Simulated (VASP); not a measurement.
# DyMgF (R3m) in VASP: relaxation of cell and atoms with PBE

Aim: the relaxation of cell and atoms of DyMgF with PBE.

All numbers are computed with VASP 6.6.1; they aren't measurements. Logs are shortened: lines on timing, memory, paths and dates and some standing lists are left out, and cuts for length are marked.

### 1 The cell of the first run

It takes space group R3m (No. 160, trigonal). Conventional cell: a = 3.549 Å, b = 3.549 Å, c = 17.843 Å, α = 90.00°, β = 90.00°, γ = 120.00°. Within 3.3 Å of Dy (site symmetry 3m) lie 3 F at 2.51 Å and 3 Mg at 3.19 Å. Within 2.7 Å of Mg (site symmetry 3m) lie 1 F at 2.04 Å. F (site symmetry 3m) has 1 Mg at 2.04 Å and 3 Dy at 2.51 Å within 2.7 Å.

The cell was generated, and may not be a known phase.

### 2 Relaxation of cell and atoms, PBE

Input file INCAR:

```
SYSTEM = DyMgF
PREC = Accurate ; ENCUT = 600
EDIFF = 1E-7 ; ISMEAR = 0
SIGMA = 0.1 ; LREAL = .FALSE.
LASPH = .TRUE. ; NELM = 200
ALGO = Normal ; ISIF = 3
LWAVE = .FALSE. ; LCHARG = .FALSE.
GGA = PE ; IBRION = 2
NSW = 90 ; EDIFFG = -0.04
GGA_COMPAT = .FALSE. ; NELMIN = 4
LMAXMIX = 6
```

Input file KPOINTS:

```
Automatic mesh
0
G
  6 6 6
  0 0 0
```

Input file POSCAR:

```
DyMgF
1.0
    1.7746086778      1.0245707978      5.9476430488
   -1.7746086778      1.0245707978      5.9476430488
    0.0000000000     -2.0491415957      5.9476430488
Dy Mg F
1 1 1
Direct
    0.5918865919      0.5918865919      0.5918865919
    0.1212857155      0.1212857155      0.1212857155
    0.0067281626      0.0067281626      0.0067281626
```

Potentials or basis: VASP PAW PBE potentials, release 64 (Dy_3, Mg, F), 4f in core.

The run is started by

```sh
$ cat potpaw_PBE.64/Dy_3/POTCAR potpaw_PBE.64/Mg/POTCAR potpaw_PBE.64/F/POTCAR > POTCAR
$ mpirun -np 1 vasp_std > vasp.out
```

OUTCAR:

```text
SYSTEM = DyMgF
   PREC = Accurate
   ENCUT = 600
   EDIFF = 1E-7
   ISMEAR = 0
   LREAL = .FALSE.
   LASPH = .TRUE.
   NELM = 200
   ISIF = 3
   GGA = PE
   IBRION = 2
   NSW = 90
   EDIFFG = -0.04
   NELMIN = 4

 ion  position               nearest neighbor table
   1  0.592  0.592  0.592-   3 2.51   3 2.51   3 2.51   2 3.19   2 3.19   2 3.19
   2  0.121  0.121  0.121-   3 2.04   1 3.19   1 3.19   1 3.19
   3  0.007  0.007  0.007-   2 2.04   1 2.51   1 2.51   1 2.51

  LATTYP: Found a trigonal (rhomboedric) cell.
 ALAT       =     6.2907423342
 COS(alpha) =     0.8408409261

  Lattice vectors:

 A1 = (   1.7746086778,   1.0245707978,   5.9476430488)
 A2 = (  -1.7746086778,   1.0245707978,   5.9476430488)
 A3 = (   0.0000000000,  -2.0491415957,   5.9476430488)

Analysis of symmetry for initial positions (statically):
=====================================================================
 Subroutine PRICEL returns:
 Original cell was already a primitive cell.

 Routine SETGRP: Setting up the symmetry group for a
 trigonal (rhombohedral) supercell.

 Subroutine GETGRP returns: Found  6 space group operations
 (whereof  6 operations were pure point group operations)
 out of a pool of 12 trial point group operations.

The static configuration has the point symmetry C_3v.

Analysis of symmetry for dynamics (positions and initial velocities):
=====================================================================
 Subroutine PRICEL returns:
 Original cell was already a primitive cell.

 Routine SETGRP: Setting up the symmetry group for a
 trigonal (rhombohedral) supercell.

 Subroutine GETGRP returns: Found  6 space group operations
 (whereof  6 operations were pure point group operations)
 out of a pool of 12 trial point group operations.

The dynamic configuration has the point symmetry C_3v.

 Subroutine INISYM returns: Found  6 space group operations
 (whereof  6 operations are pure point group operations),
 and found     1 'primitive' translations

----------------------------------------------------------------------------------------

                                     Primitive cell

  volume of cell :      64.8845

  direct lattice vectors                    reciprocal lattice vectors
     1.774608678  1.024570798  5.947643049     0.281752257  0.162669741  0.056044610
    -1.774608678  1.024570798  5.947643049    -0.281752257  0.162669741  0.056044610
     0.000000000 -2.049141596  5.947643049     0.000000000 -0.325339483  0.056044610

  length of vectors
     6.290742334  6.290742334  6.290742334     0.330131455  0.330131455  0.330131455

  position of ions in fractional coordinates (direct lattice)
     0.591886592  0.591886592  0.591886592
     0.121285716  0.121285716  0.121285716
     0.006728163  0.006728163  0.006728163

  ion indices of the primitive-cell ions
   primitive index   ion index
                 1           1
                 2           2
                 3           3

----------------------------------------------------------------------------------------

 KPOINTS: Automatic mesh

Automatic generation of k-mesh.
 Grid dimensions read from file:
 generate k-points for:    6    6    6

 Generating k-lattice:

  Cartesian coordinates                     Fractional coordinates (reciprocal lattice)
     0.046958709  0.027111624  0.009340768     0.166666667  0.000000000  0.000000000
    -0.046958709  0.027111624  0.009340768     0.000000000  0.166666667  0.000000000
     0.000000000 -0.054223247  0.009340768     0.000000000  0.000000000  0.166666667

  Length of vectors
     0.055021909  0.055021909  0.055021909

  Shift w.r.t. Gamma in fractional coordinates (k-lattice)
     0.000000000  0.000000000  0.000000000

 Subroutine IBZKPT returns following result:
 ===========================================

 Found     32 irreducible k-points:

 Following reciprocal coordinates:
            Coordinates               Weight
  0.000000  0.000000  0.000000      1.000000
  0.166667 -0.000000 -0.000000      6.000000
  0.333333  0.000000 -0.000000      6.000000
  0.500000 -0.000000  0.000000      3.000000
  0.166667  0.166667 -0.000000      6.000000
  0.333333  0.166667  0.000000     12.000000
[... 16 lines left out ...]
  0.500000  0.500000  0.166667      6.000000
 -0.333333  0.500000  0.166667     12.000000
 [... further k-points ...]
   k-points           NKPTS =     32   k-points in BZ     NKDIM =     32   number of bands    NBANDS=     13
   number of dos      NEDOS =    301   number of ions     NIONS =      3
   total plane-waves  NPLWV = 125000
   dimension x,y,z NGX =    50 NGY =   50 NGZ =   50
   dimension x,y,z NGXF=   100 NGYF=  100 NGZF=  100
   ions per type =               1   1   1
   NGX,Y,Z   is equivalent  to a cutoff of  13.21, 13.21, 13.21 a.u.
   NGXF,Y,Z  is equivalent  to a cutoff of  26.43, 26.43, 26.43 a.u.
 SYSTEM =  DyMgF
   PREC   = accura    normal or accurate (medium, high low for compatibility)
   ISTART =      0    job   : 0-new  1-cont  2-samecut
   ICHARG =      2    charge: 1-file 2-atom 10-const
   ISPIN  =      1    spin polarized calculation?
   LNONCOLLINEAR =      F non collinear calculations
   LSORBIT =      F    spin-orbit coupling
   LASPH  =      T    aspherical Exc in radial PAW
   ENCUT  =  600.0 eV  44.10 Ry    6.64 a.u.  12.56 12.56 12.56*2*pi/ulx,y,z
   NELM   =    200;   NELMIN=  4; NELMDL= -5     # of ELM steps
   EDIFF  = 0.1E-06   stopping-criterion for ELM
   LREAL  =      F    real-space projection
   EDIFFG = -.4E-01   stopping-criterion for IOM
   NSW    =     90    number of steps for IOM
   IBRION =      2    ionic relax: 0-MD 1-quasi-New 2-CG
   NFREE  =      1    steps in history (QN), initial steepest desc. (CG)
   ISIF   =      3    stress and relaxation
   ISYM   =      2    0-nonsym 1-usesym 2-fastsym
   POTIM  = 0.5000    time-step for ionic-motion
   TEBEG  =    0.0;   TEEND  =   0.0 temperature during run
   PSTRESS=    0.0 pullay stress
   NELECT =      18.0000    total number of electrons
   NUPDOWN=      -1.0000    fix difference up-down
   EMIN   =  10.00;   EMAX   =-10.00  energy-range for DOS
   EFERMI =   0.00;   METHOD = LEGACY
   ISMEAR =     0;   SIGMA  =   0.10  broadening in eV -4-tet -1-fermi 0-gaus
   EFERMI_NEDOS =   21; number of points for ismear=-14 and -15
   IALGO  =     38    algorithm
   IMIX   =      4    mixing-type and parameters
     AMIX     =   0.40;   BMIX     =  1.00
     AMIX_MAG =   1.60;   BMIX_MAG =  1.00
  volume/ion in A,a.u.               =      21.63       145.95
  Fermi-wavevector in a.u.,A,eV,Ry     =   1.067707  2.017674 15.510618  1.139998
  Thomas-Fermi vector in A             =   2.203332
   LORBIT       =      0    0 simple, 1 ext, 2 COOP (PROOUT), +10 PAW based schemes
   GGA     = PE    functional components
   LHFCALC =     F    Hartree Fock is set to
   AEXX    =    0.0000 exact exchange contribution
   IVDW    =     0    specifies the selected vdW correction
   LEPSILON=     F    determine dielectric tensor
   LRPA    =     F    only Hartree local field effects (RPA)
 conjugate gradient relaxation of ions
 non-spin polarized calculation
 Gauss-broadening in eV      SIGMA  =   0.10
  energy-cutoff  :      600.00
  volume of cell :       64.88
 maximum number of plane-waves:      2182
   NGX = 25   NGY = 25   NGZ = 25

--------------------------------------- Ionic step        1  -------------------------------------------

 number of electron      18.0000002 magnetization

 Free energy of the ion-electron system (eV)
  ---------------------------------------------------
  ext. energy  EPLUGINS =         0.00000000
  ---------------------------------------------------
  free energy    TOTEN  =       -12.47125453 eV

  energy without entropy =      -12.46454788  energy(sigma->0) =      -12.46790121

------------------------ aborting loop because EDIFF is reached ----------------------------------------

  FORCE on cell =-STRESS in cart. coord.  units (eV):
  Direction    XX          YY          ZZ          XY          YZ          ZX
  --------------------------------------------------------------------------------------
  -------------------------------------------------------------------------------------
  Total       -0.1147626     -0.1147626      0.4866731      0.0000000     -0.0000000      0.0000000
  in kB       -2.8338070     -2.8338070     12.0173093      0.0000000     -0.0000000      0.0000000
  external PRESSURE =       2.1165651 kB  Pullay stress =       0.0000000 kB
[... 207 lines left out ...]
  energy  without entropy=      -12.4710692013  energy(sigma->0) =      -12.47516249

--------------------------------------- Ionic step        7  -------------------------------------------

 number of electron      18.0000005 magnetization

 Free energy of the ion-electron system (eV)
  ---------------------------------------------------
  ext. energy  EPLUGINS =         0.00000000
  ---------------------------------------------------
  free energy    TOTEN  =       -12.47972192 eV

  energy without entropy =      -12.47150000  energy(sigma->0) =      -12.47561096

 E-fermi :   3.0598     XC(G=0):  -9.1795

 val. band max:        3.0531783612   @ k =  -0.1667   0.1667   0.0000
 cond. band min:       3.0615037793   @ k =  -0.3333   0.1667   0.1667
 fundamental gap:      0.0083254182
 Fermi energy:         3.0598197519

 k-point     1 :       0.0000    0.0000    0.0000
  band No.  band energies     occupation
      1     -22.8010      2.00000
      2     -20.4723      2.00000
      3     -20.1983      2.00000
      4     -20.1983      2.00000
      5      -4.8934      2.00000
      6      -3.8170      2.00000
      7      -3.8170      2.00000
      8      -1.6968      2.00000
      9       2.1891      2.00000
     10       4.8617      0.00000
     11       5.3693      0.00000
     12       5.3693      0.00000
     13       6.7248      0.00000
[... 353 lines left out ...]
 k-point    24 :      -0.3333    0.5000    0.1667
  band No.  band energies     occupation
      1     -22.7276      2.00000
      2     -20.6711      2.00000
      3     -20.5394      2.00000
      4     -20.3405      2.00000
      5      -4.6078      2.00000
      6      -4.3977      2.00000
      7      -4.0224      2.00000
      8       1.3835      2.00000
      9       2.8608      1.99512
     10       3.5915      0.00000
     11       5.3259      0.00000
     12       5.4698      0.00000
     13       6.5717      0.00000

 [... further k-points ...]

------------------------ aborting loop because EDIFF is reached ----------------------------------------

  FORCE on cell =-STRESS in cart. coord.  units (eV):
  Direction    XX          YY          ZZ          XY          YZ          ZX
  --------------------------------------------------------------------------------------
  -------------------------------------------------------------------------------------
  Total        0.0015591      0.0015591      0.0039160      0.0000000     -0.0000000      0.0000000
  in kB        0.0387414      0.0387414      0.0973064      0.0000000     -0.0000000      0.0000000
  external PRESSURE =       0.0582631 kB  Pullay stress =       0.0000000 kB
[... 18 lines left out ...]
  FREE ENERGIE OF THE ION-ELECTRON SYSTEM (eV)
  ---------------------------------------------------
  free  energy   TOTEN  =       -12.4797219202 eV

  energy  without entropy=      -12.4714999973  energy(sigma->0) =      -12.47561096

 reached required accuracy - stopping structural energy minimisation
```

Run time: 6.3 min. Hardware: 1 thread of Intel Xeon Platinum 8488C (Sapphire Rapids), shared host; peak memory 0.41 GiB.

What came out:

- Free energy: -12.4797 eV
- Relaxed volume: 21.49 Å³/atom
- Relaxed cell: a = 6.425 Å, b = 6.425 Å, c = 6.425 Å, α = 31.55°, β = 31.55°, γ = 31.55°
- Space group after relaxing (to 0.1 Å): R3m (No. 160)
- Energy gained by relaxing: 2.8 meV/atom
- Ionic steps: 7
- Pressure after relaxing: 0.0 GPa
- Largest force after relaxing: 0.019 eV/Å
- Band gap on the k mesh: zero (bands 9 and 10 overlap by 0.03 eV)

Forces in eV/Å, atoms in the order of the input:
```
Dy   0.000  0.000  0.010
Mg   0.000  0.000 -0.019
F    0.000  0.000  0.008
```

The path:
```csv
step,energy change (eV),largest force (eV/Å),pressure (GPa),volume (Å³)
1,0.0000,0.0409,0.21,64.88
2,-0.0033,0.0373,-0.09,65.15
3,-0.0045,0.0806,-0.42,65.47
4,-0.0063,0.0965,-0.12,64.96
5,-0.0067,0.1082,0.12,64.57
6,-0.0080,0.0597,0.06,64.52
7,-0.0085,0.0186,0.01,64.48
```

Final structure:
```yaml
crystal:
  lattice:
    - [1.74675, 1.00849, 6.10042]
    - [-1.74675, 1.00849, 6.10042]
    - [0.00000, -2.01697, 6.10042]
  atoms:
    - { symbol: Dy, position: [0.59111, 0.59111, 0.59111] }
    - { symbol: Mg, position: [0.12054, 0.12054, 0.12054] }
    - { symbol: F, position: [0.00826, 0.00826, 0.00826] }
```

Caveat: spin-orbit coupling is left out, which moves the levels of the heavy elements; the 4f electrons are frozen in the core, so they carry no moment and show no levels; the run has no spin polarisation.
